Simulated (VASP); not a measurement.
A run of VASP 6.6.1:

INCAR

```
SYSTEM = Be3Te2S
PREC     = Accurate       ! precision mode
ENCUT    = 600            ! plane-wave cutoff, eV
EDIFF    = 1E-6           ! SCF threshold, eV
ISMEAR   = 0              ! smearing method
SIGMA    = 0.15           ! smearing width, eV
LREAL    = .False.        ! projectors in reciprocal space
LASPH    = .True.         ! aspherical terms in the spheres
NELM     = 120            ! most SCF steps
ALGO     = Normal         ! electronic algorithm
ISIF     = 2              ! what is computed and relaxed
LWAVE    = .False.        ! write WAVECAR
LCHARG   = .False.        ! write CHGCAR
GGA      = PE             ! functional
NBANDS   = 21             ! bands
GGA_COMPAT= .False.
```

Contents of KPOINTS:

```
regular mesh
0
Gamma
  3 3 3
  0 0 0
```

Contents of POSCAR:

```
Be3Te2S
1.0
    6.3569074095     -0.0000000031      0.0000000000
   -3.1784537020      5.5052433077      0.0000000000
    0.0000000000      0.0000000000      3.4880873658
Be Te S
3 2 1
Direct
    0.0000000000      0.5000000000      0.5000000000
    0.5000000000      0.5000000000      0.5000000000
    0.5000000000      0.0000000000      0.5000000000
    0.6666666667      0.3333333333      0.0000000000
    0.3333333333      0.6666666667      0.0000000000
    0.0000000000      0.0000000000      0.0000000000
```

Potentials or basis: VASP PAW PBE potentials, release 64 (Be, Te, S).

Launch:

```console
$ cat potpaw_PBE.64/Be/POTCAR potpaw_PBE.64/Te/POTCAR potpaw_PBE.64/S/POTCAR > POTCAR
$ mpirun -np 1 vasp_std > vasp.out
```

Hardware: 1 thread of Intel Xeon 8481C (shared host).

Question: Estimate the wall time of this run.

Answer: Run time: 20 s on 1 thread of Intel Xeon 8481C, on a shared host, peak memory 0.27 GiB. Counts: scf iterations 14, k points 6.
